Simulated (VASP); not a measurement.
# ZrTi3C4 (Cmmm) in VASP: a series of runs

ZrTi3C4 is run at these levels: PBE; tasks: single point.

Everything below comes from runs of VASP 6.6.1. Logs are shortened: lines on timing, memory, paths and dates and some standing lists are left out, and cuts for length are marked.

### 1 The cell of the first run

The structure is orthorhombic, space group Cmmm (No. 65). Conventional cell: a = 6.273 Å, b = 8.867 Å, c = 3.143 Å, α = 90.00°, β = 90.00°, γ = 90.00°. Within 3.0 Å of Zr (site symmetry mmm) lie 6 C at 2.27 Å. Within 2.9 Å of Ti (site symmetry mmm) lie 6 C at 2.17 Å. Within 2.9 Å of Ti (site symmetry 2/m) lie 6 C at 2.22 Å. Within 2.9 Å of C (site symmetry m2m) lie 5 Ti at 2.17 to 2.22 Å and 1 Zr at 2.27 Å. Within 3.3 Å of C (site symmetry 2mm) lie 4 Ti at 2.17 to 2.22 Å and 2 Zr at 2.27 Å and 12 C at 2.99 to 3.28 Å.

### 2 Single point, PBE

The input, INCAR:

```
  PREC = Accurate
  ENCUT = 520
  EDIFF = 1E-7
  ISMEAR = 0
  SIGMA = 0.2
  LREAL = False
  LASPH = True
  NELM = 80
  ALGO = Normal
  ISIF = 2
  LWAVE = False
  LCHARG = False
  GGA = PE
  NBANDS = 42
```

The input, KPOINTS:

```
regular mesh
0
Gamma
  8 4 4
```

The input, POSCAR:

```
ZrTi3C4
1.0
    0.0000000000      0.0000000000      3.1431359600
    3.1366241757     -4.4337267798      0.0000000000
    3.1366241757      4.4337267798      0.0000000000
Zr Ti C
1 3 4
Direct
    0.0000000000      0.5000000000      0.5000000000
    0.0000000000      0.0000000000      0.0000000000
    0.5000000000      1.0000000000      0.5000000000
    0.5000000000      0.5000000000      1.0000000000
    0.0000000000      0.7555775240      0.2444224760
    0.0000000000      0.2444224760      0.7555775240
    0.5000000000      0.7613630578      0.7613630578
    0.5000000000      0.2386369422      0.2386369422
```

Potentials or basis: VASP PAW PBE potentials, release 64 (Zr_sv, Ti_sv, C).

Started as:

```bash
> cat potpaw_PBE.64/Zr_sv/POTCAR potpaw_PBE.64/Ti_sv/POTCAR potpaw_PBE.64/C/POTCAR > POTCAR
> mpirun -np 1 vasp_std > vasp.out
```

OUTCAR:

```text
PREC = Accurate
   ENCUT = 520
   EDIFF = 1E-7
   ISMEAR = 0
   LREAL = False
   LASPH = True
   NELM = 80
   ISIF = 2
   GGA = PE

 ion  position               nearest neighbor table
   1  0.000  0.500  0.500-   5 2.27   6 2.27   7 2.27   8 2.27   7 2.27   8 2.27   2 3.14   2 3.14
                             3 3.14   3 3.14   3 3.14   4 3.14   4 3.14   4 3.14   4 3.14   3 3.14
   2  0.000  0.000  0.000-   5 2.17   6 2.17   7 2.17   8 2.17   7 2.17   8 2.17   1 3.14   1 3.14

   3  0.500  0.000  0.500-   7 2.22   8 2.22   5 2.22   6 2.22   5 2.22   6 2.22   1 3.14   1 3.14
                             1 3.14   1 3.14
   4  0.500  0.500  0.000-   7 2.22   8 2.22   5 2.22   6 2.22   5 2.22   6 2.22   1 3.14   1 3.14
                             1 3.14   1 3.14
   5  0.000  0.756  0.244-   2 2.17   3 2.22   4 2.22   3 2.22   4 2.22   1 2.27
   6  0.000  0.244  0.756-   2 2.17   3 2.22   4 2.22   3 2.22   4 2.22   1 2.27
   7  0.500  0.761  0.761-   2 2.17   2 2.17   4 2.22   3 2.22   1 2.27   1 2.27
   8  0.500  0.239  0.239-   2 2.17   2 2.17   4 2.22   3 2.22   1 2.27   1 2.27

  LATTYP: Found a base centered orthorhombic cell.
 ALAT       =     6.2732483514
 B/A-ratio  =     1.4135345937
 C/A-ratio  =     0.5010380243

  Lattice vectors:

 A1 = (   3.1366241757,  -4.4337267798,   0.0000000000)
 A2 = (   3.1366241757,   4.4337267798,   0.0000000000)
 A3 = (   0.0000000000,   0.0000000000,   3.1431359600)

Analysis of symmetry for initial positions (statically):
=====================================================================
 Subroutine PRICEL returns:
 Original cell was already a primitive cell.

 Routine SETGRP: Setting up the symmetry group for a
 base centered orthorhombic supercell.

 Subroutine GETGRP returns: Found  8 space group operations
 (whereof  8 operations were pure point group operations)
 out of a pool of  8 trial point group operations.

The static configuration has the point symmetry D_2h.

Analysis of symmetry for dynamics (positions and initial velocities):
=====================================================================
 Subroutine PRICEL returns:
 Original cell was already a primitive cell.

 Routine SETGRP: Setting up the symmetry group for a
 base centered orthorhombic supercell.

 Subroutine GETGRP returns: Found  8 space group operations
 (whereof  8 operations were pure point group operations)
 out of a pool of  8 trial point group operations.

The dynamic configuration has the point symmetry D_2h.

 Subroutine INISYM returns: Found  8 space group operations
 (whereof  8 operations are pure point group operations),
 and found     1 'primitive' translations

----------------------------------------------------------------------------------------

                                     Primitive cell

  volume of cell :      87.4228

  direct lattice vectors                    reciprocal lattice vectors
     0.000000000  0.000000000  3.143135960     0.000000000  0.000000000  0.318153593
     3.136624176 -4.433726780  0.000000000     0.159407048 -0.112771947  0.000000000
     3.136624176  4.433726780  0.000000000     0.159407048  0.112771947  0.000000000

  length of vectors
     3.143135960  5.431053708  5.431053708     0.318153593  0.195264228  0.195264228

  position of ions in fractional coordinates (direct lattice)
     0.000000000  0.500000000  0.500000000
     0.000000000  0.000000000  0.000000000
     0.500000000  0.000000000  0.500000000
     0.500000000  0.500000000  0.000000000
     0.000000000  0.755577524  0.244422476
     0.000000000  0.244422476  0.755577524
     0.500000000  0.761363058  0.761363058
     0.500000000  0.238636942  0.238636942

  ion indices of the primitive-cell ions
   primitive index   ion index
                 1           1
                 2           2
                 3           3
                 4           4
                 5           5
                 6           6
                 7           7
                 8           8

----------------------------------------------------------------------------------------

 KPOINTS: regular mesh

Automatic generation of k-mesh.
 Grid dimensions read from file:
 generate k-points for:    8    4    4

 Generating k-lattice:

  Cartesian coordinates                     Fractional coordinates (reciprocal lattice)
     0.000000000  0.000000000  0.039769199     0.125000000  0.000000000  0.000000000
     0.039851762 -0.028192987  0.000000000     0.000000000  0.250000000  0.000000000
     0.039851762  0.028192987  0.000000000     0.000000000  0.000000000  0.250000000

  Length of vectors
     0.039769199  0.048816057  0.048816057

  Shift w.r.t. Gamma in fractional coordinates (k-lattice)
     0.000000000  0.000000000  0.000000000

 Subroutine IBZKPT returns following result:
 ===========================================

 Found     35 irreducible k-points:

 Following reciprocal coordinates:
            Coordinates               Weight
  0.000000  0.000000  0.000000      1.000000
  0.125000  0.000000  0.000000      2.000000
  0.250000  0.000000  0.000000      2.000000
  0.375000  0.000000  0.000000      2.000000
  0.500000  0.000000  0.000000      1.000000
  0.000000  0.250000  0.000000      4.000000
[... 16 lines left out ...]
  0.250000  0.500000  0.250000      8.000000
  0.375000  0.500000  0.250000      8.000000
 [... further k-points ...]
   k-points           NKPTS =     35   k-points in BZ     NKDIM =     35   number of bands    NBANDS=     42
   number of dos      NEDOS =    301   number of ions     NIONS =      8
   total plane-waves  NPLWV =  38400
   dimension x,y,z NGX =    24 NGY =   40 NGZ =   40
   dimension x,y,z NGXF=    48 NGYF=   80 NGZF=   80
   ions per type =               1   3   4
   NGX,Y,Z   is equivalent  to a cutoff of  12.69, 12.24, 12.24 a.u.
   NGXF,Y,Z  is equivalent  to a cutoff of  25.39, 24.49, 24.49 a.u.
 SYSTEM =  unknown system
   PREC   = accura    normal or accurate (medium, high low for compatibility)
   ISTART =      0    job   : 0-new  1-cont  2-samecut
   ICHARG =      2    charge: 1-file 2-atom 10-const
   ISPIN  =      1    spin polarized calculation?
   LNONCOLLINEAR =      F non collinear calculations
   LSORBIT =      F    spin-orbit coupling
   LASPH  =      T    aspherical Exc in radial PAW
   ENCUT  =  520.0 eV  38.22 Ry    6.18 a.u.   5.84 10.10 10.10*2*pi/ulx,y,z
   NELM   =     80;   NELMIN=  2; NELMDL= -5     # of ELM steps
   EDIFF  = 0.1E-06   stopping-criterion for ELM
   LREAL  =      F    real-space projection
   EDIFFG = 0.1E-05   stopping-criterion for IOM
   NSW    =      0    number of steps for IOM
   IBRION =     -1    ionic relax: 0-MD 1-quasi-New 2-CG
   NFREE  =      0    steps in history (QN), initial steepest desc. (CG)
   ISIF   =      2    stress and relaxation
   ISYM   =      2    0-nonsym 1-usesym 2-fastsym
   POTIM  = 0.5000    time-step for ionic-motion
   TEBEG  =    0.0;   TEEND  =   0.0 temperature during run
   PSTRESS=    0.0 pullay stress
   NELECT =      64.0000    total number of electrons
   NUPDOWN=      -1.0000    fix difference up-down
   EMIN   =  10.00;   EMAX   =-10.00  energy-range for DOS
   EFERMI =   0.00;   METHOD = LEGACY
   ISMEAR =     0;   SIGMA  =   0.20  broadening in eV -4-tet -1-fermi 0-gaus
   EFERMI_NEDOS =   21; number of points for ismear=-14 and -15
   IALGO  =     38    algorithm
   IMIX   =      4    mixing-type and parameters
     AMIX     =   0.40;   BMIX     =  1.00
     AMIX_MAG =   1.60;   BMIX_MAG =  1.00
  volume/ion in A,a.u.               =      10.93        73.74
  Fermi-wavevector in a.u.,A,eV,Ry     =   1.475457  2.788210 29.619531  2.176974
  Thomas-Fermi vector in A             =   2.590104
   LORBIT       =      0    0 simple, 1 ext, 2 COOP (PROOUT), +10 PAW based schemes
   GGA     = PE    functional components
   LHFCALC =     F    Hartree Fock is set to
   AEXX    =    0.0000 exact exchange contribution
   IVDW    =     0    specifies the selected vdW correction
   LEPSILON=     F    determine dielectric tensor
   LRPA    =     F    only Hartree local field effects (RPA)
 non-spin polarized calculation
 Gauss-broadening in eV      SIGMA  =   0.20
  energy-cutoff  :      520.00
  volume of cell :       87.42
 maximum number of plane-waves:      2388
 NGX is ok and might be reduce to    24

 number of electron      63.9999995 magnetization

 Free energy of the ion-electron system (eV)
  ---------------------------------------------------
  ext. energy  EPLUGINS =         0.00000000
  ---------------------------------------------------
  free energy    TOTEN  =       -75.16511790 eV

  energy without entropy =      -75.14809863  energy(sigma->0) =      -75.15660827

 E-fermi :   9.3522     XC(G=0): -12.5016

 val. band max:        9.3450055005   @ k =   0.1250   0.0000   0.0000
 cond. band min:       9.3622465718   @ k =   0.0000  -0.2500   0.2500
 fundamental gap:      0.0172410713
 Fermi energy:         9.3522338085

 k-point     1 :       0.0000    0.0000    0.0000
  band No.  band energies     occupation
      1     -47.3364      2.00000
      2     -47.3156      2.00000
      3     -47.1158      2.00000
      4     -38.3046      2.00000
      5     -23.7568      2.00000
      6     -23.6455      2.00000
[... 34 lines left out ...]
     41      12.4311      0.00000
     42      12.5516      0.00000

 k-point     2 :       0.1250    0.0000    0.0000
  band No.  band energies     occupation
      1     -47.3334      2.00000
      2     -47.3131      2.00000
      3     -47.1136      2.00000
      4     -38.2949      2.00000
      5     -23.7444      2.00000
      6     -23.6341      2.00000
[... 34 lines left out ...]
     41      12.5187      0.00000
     42      12.7131      0.00000

 k-point     3 :       0.2500    0.0000    0.0000
  band No.  band energies     occupation
      1     -47.3263      2.00000
      2     -47.3071      2.00000
      3     -47.1084      2.00000
      4     -38.2712      2.00000
      5     -23.7134      2.00000
      6     -23.6098      2.00000
[... 897 lines left out ...]
      4     -38.2715      2.00000
      5     -23.6751      2.00000
      6     -23.6275      2.00000
[... 34 lines left out ...]
     41      12.6924      0.00000
     42      13.1911      0.00000

 k-point    24 :       0.3750    0.5000    0.2500
  band No.  band energies     occupation
      1     -47.3161      2.00000
      2     -47.3037      2.00000
      3     -47.1034      2.00000
      4     -38.2474      2.00000
      5     -23.7031      2.00000
      6     -23.6754      2.00000
[... 34 lines left out ...]
     41      12.8686      0.00000
     42      12.9592      0.00000

 [... further k-points ...]
[... 5 lines left out ...]
  --------------------------------------------------------------------------------------
  -------------------------------------------------------------------------------------
  Total        0.1437852      0.0588186      0.0591455      0.0000000      0.0000000      0.0000000
  in kB        2.6351181      1.0779552      1.0839454      0.0000000      0.0000000      0.0000000
  external PRESSURE =       1.5990062 kB  Pullay stress =       0.0000000 kB

 VOLUME and BASIS-vectors are now :
 -----------------------------------------------------------------------------
  energy-cutoff  :      520.00
  volume of cell :       87.42
      direct lattice vectors                 reciprocal lattice vectors
     0.000000000  0.000000000  3.143135960     0.000000000  0.000000000  0.318153593
     3.136624176 -4.433726780  0.000000000     0.159407048 -0.112771947  0.000000000
     3.136624176  4.433726780  0.000000000     0.159407048  0.112771947  0.000000000

 POSITION                                       TOTAL-FORCE (eV/Angst)
 -----------------------------------------------------------------------------------
      3.13662      0.00000      0.00000         0.000000      0.000000     -0.000000
      0.00000      0.00000      0.00000         0.000000      0.000000     -0.000000
      1.56831      2.21686      1.57157         0.000000      0.000000     -0.000000
      1.56831     -2.21686      1.57157         0.000000      0.000000     -0.000000
      3.13662     -2.26632      0.00000         0.000000     -0.005631     -0.000000
      3.13662      2.26632      0.00000         0.000000      0.005631     -0.000000
      4.77622      0.00000      1.57157        -0.006435      0.000000      0.000000
      1.49703      0.00000      1.57157         0.006435      0.000000     -0.000000
 -----------------------------------------------------------------------------------
    total drift:                               -0.000000      0.000000      0.000000

  FREE ENERGIE OF THE ION-ELECTRON SYSTEM (eV)
  ---------------------------------------------------
  free  energy   TOTEN  =       -75.1651178981 eV

  energy  without entropy=      -75.1480986334  energy(sigma->0) =      -75.15660827
```

Wall time 2.6 min (1 thread of Intel Xeon Platinum 8375C at 2.90GHz (Ice Lake), shared host); peak memory 0.25 GiB.

What came out:

```
Free energy            : -75.1651 eV
Pressure               : 0.2 GPa
Largest force          : 0.006 eV/Å
Band gap on the k mesh : zero (bands 32 and 33 overlap by 1.11 eV)
```

Forces in eV/Å, atoms in the order of the input:
```
Zr   0.000  0.000  0.000
Ti   0.000  0.000  0.000
Ti   0.000  0.000  0.000
Ti   0.000  0.000  0.000
C    0.000 -0.006  0.000
C    0.000  0.006  0.000
C   -0.006  0.000  0.000
C    0.006  0.000  0.000
```

Stress tensor (GPa, compression positive):
```
0.26 0.00 0.00
0.00 0.11 0.00
0.00 0.00 0.11
```

### 3 Single point, PBE

This run uses another cell than the first one, of 13.87 Å³/atom.

The input, INCAR:

```
PREC = Accurate ; ENCUT = 520
EDIFF = 1E-7 ; ISMEAR = 0
SIGMA = 0.1 ; LREAL = F
LASPH = T ; NELM = 100
ALGO = Normal ; ISIF = 2
LWAVE = F ; LCHARG = F
GGA = PE ; NBANDS = 42
```

The input, KPOINTS:

```
regular mesh
0
Gamma
  4 4 6
```

The input, POSCAR:

```
ZrTi3C4
1.0
    3.3979412100     -4.8054145400      0.0000000000
    3.3979412100      4.8054145400      0.0000000000
    0.0000000000      0.0000000000      3.3979412100
Zr Ti C
1 3 4
Direct
    0.5000000000      0.5000000000      0.0000000000
    0.0000000000      0.0000000000      0.0000000000
    0.0000000000      0.5000000000      0.5000000000
    0.5000000000      0.0000000000      0.5000000000
    0.7500000000      0.2500000000      0.0000000000
    0.2500000000      0.7500000000      0.0000000000
    0.7500000000      0.7500000000      0.5000000000
    0.2500000000      0.2500000000      0.5000000000
```

Potentials or basis: VASP PAW PBE potentials, release 64 (Zr_sv, Ti_sv, C).

Started as:

```bash
> cat potpaw_PBE.64/Zr_sv/POTCAR potpaw_PBE.64/Ti_sv/POTCAR potpaw_PBE.64/C/POTCAR > POTCAR
> mpirun -np 1 vasp_std > vasp.out
```

Wall time 2.9 min (1 thread of Intel Xeon Platinum 8375C at 2.90GHz (Ice Lake), shared host); peak memory 0.3 GiB.

Results (log left out):

| Item | Value |
| --- | --- |
| Free energy | -71.9868 eV |
| Pressure | -34.2 GPa |
| Largest force | 0.713 eV/Å |
| Band gap on the k mesh | zero (bands 32 and 33 overlap by 0.88 eV) |

Forces on the atoms (eV/Å):
```
Zr   0.000  0.000  0.000
Ti   0.000  0.000  0.000
Ti   0.000  0.000  0.000
Ti   0.000  0.000  0.000
C    0.000 -0.517  0.000
C    0.000  0.517  0.000
C    0.713  0.000  0.000
C   -0.713  0.000  0.000
```

Stress tensor (GPa, compression positive):
```
-34.45   0.00   0.00
  0.00 -34.53   0.00
  0.00   0.00 -33.57
```

Levels at points of the mesh, in eV from the Fermi level:
```csv
k point,band 30,band 31,band 32,band 33,band 34,band 35
"(0.00, 0.00, 0.00)",-0.07,0.63,0.63,0.65,1.25,1.26
"(0.50, 0.00, 0.00)",-1.28,-1.18,-1.17,0.97,1.15,1.21
"(0.50, 0.50, 0.00)",-0.30,-0.27,-0.26,-0.25,-0.23,1.40
"(0.00, 0.00, 0.50)",-2.00,-1.84,-1.82,1.42,1.67,1.91
"(0.50, 0.00, 0.50)",-1.43,-1.35,-1.27,0.96,0.99,1.19
"(0.50, 0.50, 0.50)",-0.98,-0.23,-0.06,-0.06,0.06,1.82
```

Caveat: the cell stands under tension.

The gap in the log of VASP goes by the Fermi energy; the results here count the filled bands.